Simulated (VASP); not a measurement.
# CdSe (Pnma) in VASP: relaxation of shape and atoms at fixed volume with PBE

Aim: the relaxation of shape and atoms at fixed volume of CdSe with PBE.

Everything below comes from runs of VASP 6.6.1. Logs are shortened: lines on timing, memory, paths and dates and some standing lists are left out, and cuts for length are marked.

## (1) The cell of the first run

The structure is orthorhombic, space group Pnma (No. 62). The conventional cell has a = 8.567 Å, b = 4.559 Å, c = 7.470 Å, α = 90.00°, β = 90.00°, γ = 90.00°. Cd (site symmetry m) has 4 Se at 2.67 to 2.80 Å within 3.5 Å. Se (site symmetry m) has 4 Cd at 2.67 to 2.80 Å within 3.5 Å.

## (2) Relaxation of shape and atoms at fixed volume, PBE (36.47 Å³/atom)

The input, INCAR:

```
PREC = Accurate
ENCUT = 600
EDIFF = 1E-7
ISMEAR = 0
SIGMA = 0.02
LREAL = F
LASPH = T
NELM = 80
ALGO = Normal
ISIF = 4
LWAVE = F
LCHARG = F
GGA = PE
IBRION = 2
NSW = 50
EDIFFG = -0.01
KPAR = 4
```

The input, KPOINTS:

```
regular mesh
0
Gamma
  4 6 4
```

The input, POSCAR:

```
CdSe
1.0
    8.5673243255      0.0000000000      0.0000000000
    0.0000000000      4.5587085758      0.0000000000
    0.0000000000      0.0000000000      7.4696202112
Cd Se
4 4
Direct
    0.8393720662      0.7500000000      0.4031951061
    0.6606279338      0.2500000000      0.9031951061
    0.3393720662      0.7500000000      0.0968048939
    0.1606279338      0.2500000000      0.5968048939
    0.8335347337      0.2500000000      0.6054635379
    0.6664652663      0.7500000000      0.1054635379
    0.3335347337      0.2500000000      0.8945364621
    0.1664652663      0.7500000000      0.3945364621
```

Potentials or basis: VASP PAW PBE potentials, release 64 (Cd, Se).

The run is started by

```
$ cat potpaw_PBE.64/Cd/POTCAR potpaw_PBE.64/Se/POTCAR > POTCAR
$ mpirun -np 4 vasp_std > vasp.out
```

OUTCAR:

```text
PREC = Accurate
   ENCUT = 600
   EDIFF = 1E-7
   ISMEAR = 0
   LREAL = F
   LASPH = T
   NELM = 80
   ISIF = 4
   GGA = PE
   IBRION = 2
   NSW = 50
   EDIFFG = -0.01

 ion  position               nearest neighbor table
   1  0.839  0.750  0.403-   6 2.67   5 2.74   5 2.74   8 2.80
   2  0.661  0.250  0.903-   5 2.67   6 2.74   6 2.74   7 2.80
   3  0.339  0.750  0.097-   8 2.67   7 2.74   7 2.74   6 2.80
   4  0.161  0.250  0.597-   7 2.67   8 2.74   8 2.74   5 2.80
   5  0.834  0.250  0.605-   2 2.67   1 2.74   1 2.74   4 2.80
   6  0.666  0.750  0.105-   1 2.67   2 2.74   2 2.74   3 2.80
   7  0.334  0.250  0.895-   4 2.67   3 2.74   3 2.74   2 2.80
   8  0.166  0.750  0.395-   3 2.67   4 2.74   4 2.74   1 2.80

  LATTYP: Found a simple orthorhombic cell.
 ALAT       =     4.5587085758
 B/A-ratio  =     1.6385386534
 C/A-ratio  =     1.8793314341

  Lattice vectors:

 A1 = (   0.0000000000,   4.5587085758,   0.0000000000)
 A2 = (   0.0000000000,   0.0000000000,   7.4696202112)
 A3 = (   8.5673243255,   0.0000000000,   0.0000000000)

Analysis of symmetry for initial positions (statically):
=====================================================================
 Subroutine PRICEL returns:
 Original cell was already a primitive cell.

 Routine SETGRP: Setting up the symmetry group for a
 simple orthorhombic supercell.

 Subroutine GETGRP returns: Found  8 space group operations
 (whereof  2 operations were pure point group operations)
 out of a pool of  8 trial point group operations.

The static configuration has the point symmetry S_2 .
 The point group associated with its full space group is D_2h.

Analysis of symmetry for dynamics (positions and initial velocities):
=====================================================================
 Subroutine PRICEL returns:
 Original cell was already a primitive cell.

 Routine SETGRP: Setting up the symmetry group for a
 simple orthorhombic supercell.

 Subroutine GETGRP returns: Found  8 space group operations
 (whereof  2 operations were pure point group operations)
 out of a pool of  8 trial point group operations.

The dynamic configuration has the point symmetry S_2 .
 The point group associated with its full space group is D_2h.

 Subroutine INISYM returns: Found  8 space group operations
 (whereof  2 operations are pure point group operations),
 and found     1 'primitive' translations

----------------------------------------------------------------------------------------

                                     Primitive cell

  volume of cell :     291.7330

  direct lattice vectors                    reciprocal lattice vectors
     8.567324325  0.000000000  0.000000000     0.116722557  0.000000000  0.000000000
     0.000000000  4.558708576  0.000000000     0.000000000  0.219360370  0.000000000
     0.000000000  0.000000000  7.469620211     0.000000000  0.000000000  0.133875615

  length of vectors
     8.567324325  4.558708576  7.469620211     0.116722557  0.219360370  0.133875615

  position of ions in fractional coordinates (direct lattice)
     0.839372066  0.750000000  0.403195106
     0.660627934  0.250000000  0.903195106
     0.339372066  0.750000000  0.096804894
     0.160627934  0.250000000  0.596804894
     0.833534734  0.250000000  0.605463538
     0.666465266  0.750000000  0.105463538
     0.333534734  0.250000000  0.894536462
     0.166465266  0.750000000  0.394536462

  ion indices of the primitive-cell ions
   primitive index   ion index
                 1           1
                 2           2
                 3           3
                 4           4
                 5           5
                 6           6
                 7           7
                 8           8

----------------------------------------------------------------------------------------

 KPOINTS: regular mesh

Automatic generation of k-mesh.
 Grid dimensions read from file:
 generate k-points for:    4    6    4

 Generating k-lattice:

  Cartesian coordinates                     Fractional coordinates (reciprocal lattice)
     0.029180639  0.000000000  0.000000000     0.250000000  0.000000000  0.000000000
     0.000000000  0.036560062  0.000000000     0.000000000  0.166666667  0.000000000
     0.000000000  0.000000000  0.033468904     0.000000000  0.000000000  0.250000000

  Length of vectors
     0.029180639  0.036560062  0.033468904

  Shift w.r.t. Gamma in fractional coordinates (k-lattice)
     0.000000000  0.000000000  0.000000000

 Subroutine IBZKPT returns following result:
 ===========================================

 Found     36 irreducible k-points:

 Following reciprocal coordinates:
            Coordinates               Weight
  0.000000  0.000000  0.000000      1.000000
  0.250000  0.000000  0.000000      2.000000
  0.500000  0.000000  0.000000      1.000000
  0.000000  0.166667  0.000000      2.000000
  0.250000  0.166667  0.000000      4.000000
  0.500000  0.166667  0.000000      2.000000
[... 16 lines left out ...]
  0.250000  0.500000  0.250000      4.000000
  0.500000  0.500000  0.250000      2.000000
 [... further k-points ...]
   k-points           NKPTS =     36   k-points in BZ     NKDIM =     36   number of bands    NBANDS=     43
   number of dos      NEDOS =    301   number of ions     NIONS =      8
   total plane-waves  NPLWV = 151200
   dimension x,y,z NGX =    70 NGY =   36 NGZ =   60
   dimension x,y,z NGXF=   140 NGYF=   72 NGZF=  120
   ions per type =               4   4
   NGX,Y,Z   is equivalent  to a cutoff of  13.58, 13.13, 13.35 a.u.
   NGXF,Y,Z  is equivalent  to a cutoff of  27.17, 26.26, 26.71 a.u.
 SYSTEM =  unknown system
   PREC   = accura    normal or accurate (medium, high low for compatibility)
   ISTART =      0    job   : 0-new  1-cont  2-samecut
   ICHARG =      2    charge: 1-file 2-atom 10-const
   ISPIN  =      1    spin polarized calculation?
   LNONCOLLINEAR =      F non collinear calculations
   LSORBIT =      F    spin-orbit coupling
   LASPH  =      T    aspherical Exc in radial PAW
   ENCUT  =  600.0 eV  44.10 Ry    6.64 a.u.  17.11  9.10 14.92*2*pi/ulx,y,z
   NELM   =     80;   NELMIN=  2; NELMDL= -5     # of ELM steps
   EDIFF  = 0.1E-06   stopping-criterion for ELM
   LREAL  =      F    real-space projection
   EDIFFG = -.1E-01   stopping-criterion for IOM
   NSW    =     50    number of steps for IOM
   IBRION =      2    ionic relax: 0-MD 1-quasi-New 2-CG
   NFREE  =      1    steps in history (QN), initial steepest desc. (CG)
   ISIF   =      4    stress and relaxation
   ISYM   =      2    0-nonsym 1-usesym 2-fastsym
   POTIM  = 0.5000    time-step for ionic-motion
   TEBEG  =    0.0;   TEEND  =   0.0 temperature during run
   PSTRESS=    0.0 pullay stress
   NELECT =      72.0000    total number of electrons
   NUPDOWN=      -1.0000    fix difference up-down
   EMIN   =  10.00;   EMAX   =-10.00  energy-range for DOS
   EFERMI =   0.00;   METHOD = LEGACY
   ISMEAR =     0;   SIGMA  =   0.02  broadening in eV -4-tet -1-fermi 0-gaus
   EFERMI_NEDOS =   21; number of points for ismear=-14 and -15
   IALGO  =     38    algorithm
   IMIX   =      4    mixing-type and parameters
     AMIX     =   0.40;   BMIX     =  1.00
     AMIX_MAG =   1.60;   BMIX_MAG =  1.00
  volume/ion in A,a.u.               =      36.47       246.09
  Fermi-wavevector in a.u.,A,eV,Ry     =   1.026890  1.940540 14.347378  1.054503
  Thomas-Fermi vector in A             =   2.160806
   LORBIT       =      0    0 simple, 1 ext, 2 COOP (PROOUT), +10 PAW based schemes
   GGA     = PE    functional components
   LHFCALC =     F    Hartree Fock is set to
   AEXX    =    0.0000 exact exchange contribution
   IVDW    =     0    specifies the selected vdW correction
   LEPSILON=     F    determine dielectric tensor
   LRPA    =     F    only Hartree local field effects (RPA)
 conjugate gradient relaxation of ions
 non-spin polarized calculation
 Gauss-broadening in eV      SIGMA  =   0.02
  energy-cutoff  :      600.00
  volume of cell :      291.73
 maximum number of plane-waves:      9784
 NGX is ok and might be reduce to    70

--------------------------------------- Ionic step        1  -------------------------------------------

 number of electron      71.9999973 magnetization

 Free energy of the ion-electron system (eV)
  ---------------------------------------------------
  ext. energy  EPLUGINS =         0.00000000
  ---------------------------------------------------
  free energy    TOTEN  =       -21.33222834 eV

  energy without entropy =      -21.33222834  energy(sigma->0) =      -21.33222834

------------------------ aborting loop because EDIFF is reached ----------------------------------------

  FORCE on cell =-STRESS in cart. coord.  units (eV):
  Direction    XX          YY          ZZ          XY          YZ          ZX
  --------------------------------------------------------------------------------------
  -------------------------------------------------------------------------------------
  Total       -2.6033348     -2.7654773     -2.6547878      0.0000000      0.0000000      0.0000000
  in kB      -14.2973335    -15.1878090    -14.5799097      0.0000000      0.0000000      0.0000000
  external PRESSURE =     -14.6883507 kB  Pullay stress =       0.0000000 kB
[... 279 lines left out ...]
  energy  without entropy=      -21.3336878050  energy(sigma->0) =      -21.33368780

--------------------------------------- Ionic step        8  -------------------------------------------

 number of electron      71.9999972 magnetization

 Free energy of the ion-electron system (eV)
  ---------------------------------------------------
  ext. energy  EPLUGINS =         0.00000000
  ---------------------------------------------------
  free energy    TOTEN  =       -21.33384459 eV

  energy without entropy =      -21.33384459  energy(sigma->0) =      -21.33384459

 E-fermi :  -0.5706     XC(G=0):  -7.5219

 val. band max:       -0.6804347187   @ k =   0.0000   0.0000   0.0000
 cond. band min:      -0.0772960809   @ k =   0.0000   0.0000   0.0000
 fundamental gap:      0.6031386378
 Fermi energy:        -0.5705926481

 k-point     1 :       0.0000    0.0000    0.0000
  band No.  band energies     occupation
      1     -12.6745      2.00000
      2     -12.4143      2.00000
      3     -12.3475      2.00000
      4     -12.2504      2.00000
      5      -8.3565      2.00000
      6      -8.3303      2.00000
[... 1093 lines left out ...]
     42       4.3345      0.00000
     43       4.3345      0.00000

 [... further k-points ...]

------------------------ aborting loop because EDIFF is reached ----------------------------------------

  FORCE on cell =-STRESS in cart. coord.  units (eV):
  Direction    XX          YY          ZZ          XY          YZ          ZX
  --------------------------------------------------------------------------------------
  -------------------------------------------------------------------------------------
  Total       -2.5163769     -2.5804387     -2.5215333      0.0000000      0.0000000      0.0000000
  in kB      -13.8197670    -14.1715898    -13.8480855      0.0000000      0.0000000      0.0000000
  external PRESSURE =     -13.9464808 kB  Pullay stress =       0.0000000 kB
[... 23 lines left out ...]
  FREE ENERGIE OF THE ION-ELECTRON SYSTEM (eV)
  ---------------------------------------------------
  free  energy   TOTEN  =       -21.3338445893 eV

  energy  without entropy=      -21.3338445893  energy(sigma->0) =      -21.33384459

 reached required accuracy - stopping structural energy minimisation
```

Wall time 20 min (4 MPI ranks of Oxide Virtual Turin-like, shared host); peak memory 0.71 GiB.

What came out:

| Item | Value |
| --- | --- |
| Free energy | -21.3338 eV |
| Energy gained by relaxing | 0.2 meV/atom |
| Ionic steps | 8 |
| Pressure after relaxing | -1.4 GPa |
| Largest force after relaxing | 0.008 eV/Å |
| Band gap on the k mesh | 0.60 eV |

Forces in eV/Å, atoms in the order of the input:
```
Cd  -0.002  0.000 -0.006
Cd   0.002  0.000 -0.006
Cd  -0.002  0.000  0.006
Cd   0.002  0.000  0.006
Se   0.003  0.000  0.008
Se  -0.003  0.000  0.008
Se   0.003  0.000 -0.008
Se  -0.003  0.000 -0.008
```

The path:
```csv
step,energy change (eV),largest force (eV/Å),pressure (GPa),volume (Å³)
1,0.0000,0.0453,-1.47,291.73
2,-0.0005,0.0211,-1.45,291.73
3,-0.0006,0.0118,-1.44,291.73
4,-0.0008,0.0120,-1.44,291.73
5,-0.0012,0.0126,-1.42,291.73
6,-0.0014,0.0139,-1.39,291.73
7,-0.0015,0.0137,-1.40,291.73
8,-0.0016,0.0084,-1.39,291.73
```

Final structure:
```cif
data_structure
_symmetry_space_group_name_H-M 'P 1'
_symmetry_Int_Tables_number 1
_cell_length_a 8.6199
_cell_length_b 4.5615
_cell_length_c 7.4195
_cell_angle_alpha 90.000
_cell_angle_beta 90.000
_cell_angle_gamma 90.000
_cell_volume 291.73
loop_
_atom_site_label
_atom_site_type_symbol
_atom_site_fract_x
_atom_site_fract_y
_atom_site_fract_z
_atom_site_occupancy
Cd1 Cd 0.84041 0.75000 0.40316 1
Cd2 Cd 0.65959 0.25000 0.90316 1
Cd3 Cd 0.34041 0.75000 0.09684 1
Cd4 Cd 0.15959 0.25000 0.59684 1
Se1 Se 0.83514 0.25000 0.60546 1
Se2 Se 0.66486 0.75000 0.10546 1
Se3 Se 0.33514 0.25000 0.89454 1
Se4 Se 0.16486 0.75000 0.39454 1
```

Caveat: semilocal functionals underestimate gaps, and a narrow one can read as zero.
